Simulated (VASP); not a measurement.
# Sb (Im-3m) in VASP: a series of runs

Sb is run at these levels: PBEsol; tasks: single point, relaxation of cell and atoms.

Everything below comes from runs of VASP 6.6.1. Logs are shortened: lines on timing, memory, paths and dates and some standing lists are left out, and cuts for length are marked.

**1. The cell of the first run**

Symmetry: Im-3m, No. 229, cubic system. The conventional cell has a = 3.729 Å, b = 3.729 Å, c = 3.729 Å, α = 90.00°, β = 90.00°, γ = 90.00°. Sb (site symmetry m-3m) has 14 Sb at 3.23 to 3.73 Å within 4.2 Å.

**2. Single point, PBEsol**

File INCAR:

```
SYSTEM = Sb
PREC = Accurate
ENCUT = 520
EDIFF = 1E-7
ISMEAR = 0
SIGMA = 0.1
LREAL = .FALSE.
LASPH = .TRUE.
NELM = 80
ALGO = Fast
ISIF = 2
LWAVE = .FALSE.
LCHARG = .TRUE.
GGA = PS
LELF = .TRUE.
LVHAR = .TRUE.
NBANDS = 8
```

File KPOINTS:

```
regular mesh
0
G
  16 16 16
  0 0 0
```

File POSCAR:

```
Sb
1.0
   -1.8646516240      1.8646516240      1.8646516240
    1.8646516240     -1.8646516240      1.8646516240
    1.8646516240      1.8646516240     -1.8646516240
Sb
1
Direct
    0.0000000000      0.0000000000      0.0000000000
```

Potentials or basis: VASP PAW PBE potentials, release 64 (Sb).

Started as:

```sh
$ cat potpaw_PBE.64/Sb/POTCAR > POTCAR
$ mpirun -np 1 vasp_std > vasp.out
```

OUTCAR:

```text
SYSTEM = Sb
   PREC = Accurate
   ENCUT = 520
   EDIFF = 1E-7
   ISMEAR = 0
   LREAL = .FALSE.
   LASPH = .TRUE.
   NELM = 80
   ISIF = 2
   GGA = PS

 ion  position               nearest neighbor table
   1  0.000  0.000  0.000-

  LATTYP: Found a body centered cubic cell.
 ALAT       =     3.7293032480

  Lattice vectors:

 A1 = (  -1.8646516240,   1.8646516240,   1.8646516240)
 A2 = (   1.8646516240,  -1.8646516240,   1.8646516240)
 A3 = (   1.8646516240,   1.8646516240,  -1.8646516240)

Analysis of symmetry for initial positions (statically):
=====================================================================
 Subroutine PRICEL returns:
 Original cell was already a primitive cell.

 Routine SETGRP: Setting up the symmetry group for a
 body centered cubic supercell.

 Subroutine GETGRP returns: Found 48 space group operations
 (whereof 48 operations were pure point group operations)
 out of a pool of 48 trial point group operations.

The static configuration has the point symmetry O_h .

Analysis of symmetry for dynamics (positions and initial velocities):
=====================================================================
 Subroutine PRICEL returns:
 Original cell was already a primitive cell.

 Routine SETGRP: Setting up the symmetry group for a
 body centered cubic supercell.

 Subroutine GETGRP returns: Found 48 space group operations
 (whereof 48 operations were pure point group operations)
 out of a pool of 48 trial point group operations.

The dynamic configuration has the point symmetry O_h .

 Subroutine INISYM returns: Found 48 space group operations
 (whereof 48 operations are pure point group operations),
 and found     1 'primitive' translations

----------------------------------------------------------------------------------------

                                     Primitive cell

  volume of cell :      25.9330

  direct lattice vectors                    reciprocal lattice vectors
    -1.864651624  1.864651624  1.864651624     0.000000000  0.268146604  0.268146604
     1.864651624 -1.864651624  1.864651624     0.268146604  0.000000000  0.268146604
     1.864651624  1.864651624 -1.864651624     0.268146604  0.268146604  0.000000000

  length of vectors
     3.229671351  3.229671351  3.229671351     0.379216564  0.379216564  0.379216564

  position of ions in fractional coordinates (direct lattice)
     0.000000000  0.000000000  0.000000000

  ion indices of the primitive-cell ions
   primitive index   ion index
                 1           1

----------------------------------------------------------------------------------------

 KPOINTS: regular mesh

Automatic generation of k-mesh.
 Grid dimensions read from file:
 generate k-points for:   16   16   16

 Generating k-lattice:

  Cartesian coordinates                     Fractional coordinates (reciprocal lattice)
     0.000000000  0.016759163  0.016759163     0.062500000  0.000000000  0.000000000
     0.016759163  0.000000000  0.016759163     0.000000000  0.062500000  0.000000000
     0.016759163  0.016759163  0.000000000     0.000000000  0.000000000  0.062500000

  Length of vectors
     0.023701035  0.023701035  0.023701035

  Shift w.r.t. Gamma in fractional coordinates (k-lattice)
     0.000000000  0.000000000  0.000000000

 Subroutine IBZKPT returns following result:
 ===========================================

 Found    145 irreducible k-points:

 Following reciprocal coordinates:
            Coordinates               Weight
  0.000000  0.000000  0.000000      1.000000
  0.062500  0.000000  0.000000     12.000000
  0.125000  0.000000  0.000000     12.000000
  0.187500  0.000000  0.000000     12.000000
  0.250000  0.000000  0.000000     12.000000
  0.312500  0.000000  0.000000     12.000000
[... 16 lines left out ...]
  0.187500  0.187500  0.000000     24.000000
  0.250000  0.187500  0.000000     48.000000
 [... further k-points ...]
   k-points           NKPTS =    145   k-points in BZ     NKDIM =    145   number of bands    NBANDS=      8
   number of dos      NEDOS =    301   number of ions     NIONS =      1
   total plane-waves  NPLWV =  13824
   dimension x,y,z NGX =    24 NGY =   24 NGZ =   24
   dimension x,y,z NGXF=    48 NGYF=   48 NGZF=   48
   ions per type =               1
   NGX,Y,Z   is equivalent  to a cutoff of  12.35, 12.35, 12.35 a.u.
   NGXF,Y,Z  is equivalent  to a cutoff of  24.71, 24.71, 24.71 a.u.
 SYSTEM =  Sb
   PREC   = accura    normal or accurate (medium, high low for compatibility)
   ISTART =      0    job   : 0-new  1-cont  2-samecut
   ICHARG =      2    charge: 1-file 2-atom 10-const
   ISPIN  =      1    spin polarized calculation?
   LNONCOLLINEAR =      F non collinear calculations
   LSORBIT =      F    spin-orbit coupling
   LASPH  =      T    aspherical Exc in radial PAW
   ENCUT  =  520.0 eV  38.22 Ry    6.18 a.u.   6.01  6.01  6.01*2*pi/ulx,y,z
   NELM   =     80;   NELMIN=  2; NELMDL= -5     # of ELM steps
   EDIFF  = 0.1E-06   stopping-criterion for ELM
   LREAL  =      F    real-space projection
   EDIFFG = 0.1E-05   stopping-criterion for IOM
   NSW    =      0    number of steps for IOM
   IBRION =     -1    ionic relax: 0-MD 1-quasi-New 2-CG
   NFREE  =      0    steps in history (QN), initial steepest desc. (CG)
   ISIF   =      2    stress and relaxation
   ISYM   =      2    0-nonsym 1-usesym 2-fastsym
   POTIM  = 0.5000    time-step for ionic-motion
   TEBEG  =    0.0;   TEEND  =   0.0 temperature during run
   PSTRESS=    0.0 pullay stress
   NELECT =       5.0000    total number of electrons
   NUPDOWN=      -1.0000    fix difference up-down
   EMIN   =  10.00;   EMAX   =-10.00  energy-range for DOS
   EFERMI =   0.00;   METHOD = LEGACY
   ISMEAR =     0;   SIGMA  =   0.10  broadening in eV -4-tet -1-fermi 0-gaus
   EFERMI_NEDOS =   21; number of points for ismear=-14 and -15
   IALGO  =     68    algorithm
   IMIX   =      4    mixing-type and parameters
     AMIX     =   0.40;   BMIX     =  1.00
     AMIX_MAG =   1.60;   BMIX_MAG =  1.00
  volume/ion in A,a.u.               =      25.93       175.00
  Fermi-wavevector in a.u.,A,eV,Ry     =   0.945759  1.787225 12.169867  0.894460
  Thomas-Fermi vector in A             =   2.073691
   LORBIT       =      0    0 simple, 1 ext, 2 COOP (PROOUT), +10 PAW based schemes
   GGA     = PS    functional components
   LHFCALC =     F    Hartree Fock is set to
   AEXX    =    0.0000 exact exchange contribution
   IVDW    =     0    specifies the selected vdW correction
   LEPSILON=     F    determine dielectric tensor
   LRPA    =     F    only Hartree local field effects (RPA)
 non-spin polarized calculation
 RMM-DIIS sequential band-by-band and
 Gauss-broadening in eV      SIGMA  =   0.10
  energy-cutoff  :      520.00
  volume of cell :       25.93
 maximum number of plane-waves:       715
   NGX = 13   NGY = 13   NGZ = 13

 number of electron       4.9999999 magnetization

 Free energy of the ion-electron system (eV)
  ---------------------------------------------------
  ext. energy  EPLUGINS =         0.00000000
  ---------------------------------------------------
  free energy    TOTEN  =        -4.38710711 eV

  energy without entropy =       -4.38368870  energy(sigma->0) =       -4.38539791

 E-fermi :   8.7429     XC(G=0): -10.4948

 val. band max:        8.7354276056   @ k =  -0.4375   0.5000   0.3125
 cond. band min:       8.8259155878   @ k =   0.1250   0.1250   0.0625
 fundamental gap:      0.0904879822
 Fermi energy:         8.7429243574

 k-point     1 :       0.0000    0.0000    0.0000
  band No.  band energies     occupation
      1      -4.3566      2.00000
      2      14.5818      0.00000
      3      14.5818      0.00000
      4      14.5818      0.00000
      5      19.5444      0.00000
      6      19.5444      0.00000
      7      19.5444      0.00000
      8      20.6348      0.00000

 k-point     2 :       0.0625    0.0000    0.0000
  band No.  band energies     occupation
      1      -4.2718      2.00000
      2      13.8907      0.00000
      3      14.2836      0.00000
      4      14.5036      0.00000
      5      18.9461      0.00000
      6      18.9491      0.00000
      7      19.9316      0.00000
      8      20.2343      0.00000

 k-point     3 :       0.1250    0.0000    0.0000
  band No.  band energies     occupation
      1      -4.0176      2.00000
      2      12.2963      0.00000
      3      13.5944      0.00000
      4      14.2773      0.00000
      5      17.9701      0.00000
      6      18.1341      0.00000
      7      19.9148      0.00000
      8      20.6052      0.00000

 k-point     4 :       0.1875    0.0000    0.0000
  band No.  band energies     occupation
      1      -3.5961      2.00000
      2      10.3964      0.00000
      3      12.8003      0.00000
      4      13.9392      0.00000
      5      17.1375      0.00000
      6      17.4209      0.00000
      7      19.9170      0.00000
      8      20.9336      0.00000

 k-point     5 :       0.2500    0.0000    0.0000
  band No.  band energies     occupation
      1      -3.0119      2.00000
      2       8.4658      1.99991
      3      12.0537      0.00000
      4      13.5543      0.00000
      5      16.4753      0.00000
      6      16.8336      0.00000
      7      20.2191      0.00000
      8      21.3640      0.00000
[... 177 lines left out ...]
 k-point    22 :       0.4375    0.1250   -0.0000
  band No.  band energies     occupation
      1       0.1051      2.00000
      2       3.2354      2.00000
      3       8.9902      0.00047
      4      11.7639      0.00000
      5      16.1257      0.00000
      6      18.1316      0.00000
      7      21.6204      0.00000
      8      22.3902      0.00000

 k-point    23 :       0.1875    0.1875    0.0000
  band No.  band energies     occupation
      1      -2.1132      2.00000
      2       7.2614      2.00000
      3       9.3538      0.00000
      4      12.2994      0.00000
      5      17.2056      0.00000
      6      18.0917      0.00000
      7      20.8280      0.00000
      8      21.9327      0.00000

 k-point    24 :       0.2500    0.1875    0.0000
  band No.  band energies     occupation
      1      -1.3320      2.00000
      2       5.9737      2.00000
      3       8.4105      2.00000
      4      11.9128      0.00000
      5      17.0845      0.00000
      6      18.4638      0.00000
      7      20.9439      0.00000
      8      22.9956      0.00000

 [... further k-points ...]
[... 5 lines left out ...]
  --------------------------------------------------------------------------------------
  -------------------------------------------------------------------------------------
  Total        0.0000722      0.0000722      0.0000722      0.0000000      0.0000000     -0.0000000
  in kB        0.0044613      0.0044613      0.0044613      0.0000000      0.0000000     -0.0000000
  external PRESSURE =       0.0044613 kB  Pullay stress =       0.0000000 kB

 VOLUME and BASIS-vectors are now :
 -----------------------------------------------------------------------------
  energy-cutoff  :      520.00
  volume of cell :       25.93
      direct lattice vectors                 reciprocal lattice vectors
    -1.864651624  1.864651624  1.864651624     0.000000000  0.268146604  0.268146604
     1.864651624 -1.864651624  1.864651624     0.268146604  0.000000000  0.268146604
     1.864651624  1.864651624 -1.864651624     0.268146604  0.268146604  0.000000000

 POSITION                                       TOTAL-FORCE (eV/Angst)
 -----------------------------------------------------------------------------------
      0.00000      0.00000      0.00000        -0.000000      0.000000      0.000000
 -----------------------------------------------------------------------------------
    total drift:                               -0.000000      0.000000      0.000000

  FREE ENERGIE OF THE ION-ELECTRON SYSTEM (eV)
  ---------------------------------------------------
  free  energy   TOTEN  =        -4.3871071134 eV

  energy  without entropy=       -4.3836887028  energy(sigma->0) =       -4.38539791
```

It took 44 s on 1 thread of AMD EPYC 7R13, shared host; peak memory 0.13 GiB.

What came out:

- Free energy: -4.3871 eV
- Pressure: 0.0 GPa

Levels at points of the mesh, in eV from the Fermi level:
```tsv
k point	band 1	band 2	band 3	band 4	band 5	band 6	band 7	band 8
(0.00, 0.00, 0.00)	-13.10	5.84	5.84	5.84	10.80	10.80	10.80	11.89
(0.50, 0.00, 0.00)	-8.83	-5.78	1.83	3.91	6.60	7.05	14.06	15.49
(0.50, 0.50, 0.50)	-5.37	-2.03	-2.03	-2.03	2.93	2.93	17.91	17.92
```

Caveat: the PAW data sets were made with another functional, which shifts forces and pressure a little; spin-orbit coupling is left out, which moves the levels of the heavy elements.

**3. Relaxation of cell and atoms, PBEsol**

This run uses another cell than the first one, of 26.13 Å³/atom, 1.008 times its volume.

File INCAR:

```
SYSTEM = Sb
  PREC = Accurate
  ENCUT = 600
  EDIFF = 1E-7
  ISMEAR = 0
  SIGMA = 0.1
  LREAL = .FALSE.
  LASPH = .TRUE.
  NELM = 60
  ALGO = Normal
  ISIF = 3
  LWAVE = .FALSE.
  LCHARG = .FALSE.
  GGA = PS
  IBRION = 2
  NSW = 80
  EDIFFG = -0.01
```

File KPOINTS:

```
Automatic mesh
0
G
  16 16 16
  0 0 0
```

File POSCAR:

```
Sb
1.0
   -1.8694415801      1.8694415801      1.8694415801
    1.8694415801     -1.8694415801      1.8694415801
    1.8694415801      1.8694415801     -1.8694415801
Sb
1
Direct
    0.0000000000      0.0000000000      0.0000000000
```

Potentials or basis: VASP PAW PBE potentials, release 64 (Sb).

Started as:

```sh
$ cat potpaw_PBE.64/Sb/POTCAR > POTCAR
$ mpirun -np 1 vasp_std > vasp.out
```

It took 65 s on 1 thread of AMD EPYC 7R13, shared host; peak memory 0.15 GiB.

The run converged. Its results:

* Free energy: -4.3871 eV
* Relaxed volume: 25.93 Å³/atom
* Relaxed cell: a = 3.230 Å, b = 3.230 Å, c = 3.230 Å, α = 109.47°, β = 109.47°, γ = 109.47°
* Space group after relaxing (to 0.05 Å): Im-3m (No. 229)
* Energy gained by relaxing: 0.3 meV/atom
* Ionic steps: 3
* Pressure after relaxing: 0.0 GPa

Step by step:
| step | energy change (eV) | largest force (eV/Å) | pressure (GPa) | volume (Å³) |
| --- | --- | --- | --- | --- |
| 1 | 0.0000 | 0.0000 | -0.52 | 26.13 |
| 2 | -0.0002 | 0.0000 | 0.32 | 25.81 |
| 3 | -0.0003 | 0.0000 | 0.00 | 25.93 |

Final structure:
```xyz
1
Lattice="-1.8646 1.8646 1.8646 1.8646 -1.8646 1.8646 1.8646 1.8646 -1.8646" Properties=species:S:1:pos:R:3 pbc="T T T"
Sb    0.0000    0.0000    0.0000
```

Levels at points of the mesh, in eV from the Fermi level:
```csv
k point,band 1,band 2,band 3,band 4,band 5,band 6
"(0.00, 0.00, 0.00)",-13.10,5.84,5.84,5.84,10.80,10.80
"(0.50, 0.00, 0.00)",-8.83,-5.78,1.83,3.91,6.60,7.05
"(0.50, 0.50, 0.50)",-5.37,-2.03,-2.03,-2.03,2.93,2.93
```

Caveat: the PAW data sets were made with another functional, which shifts forces and pressure a little; spin-orbit coupling is left out, which moves the levels of the heavy elements.
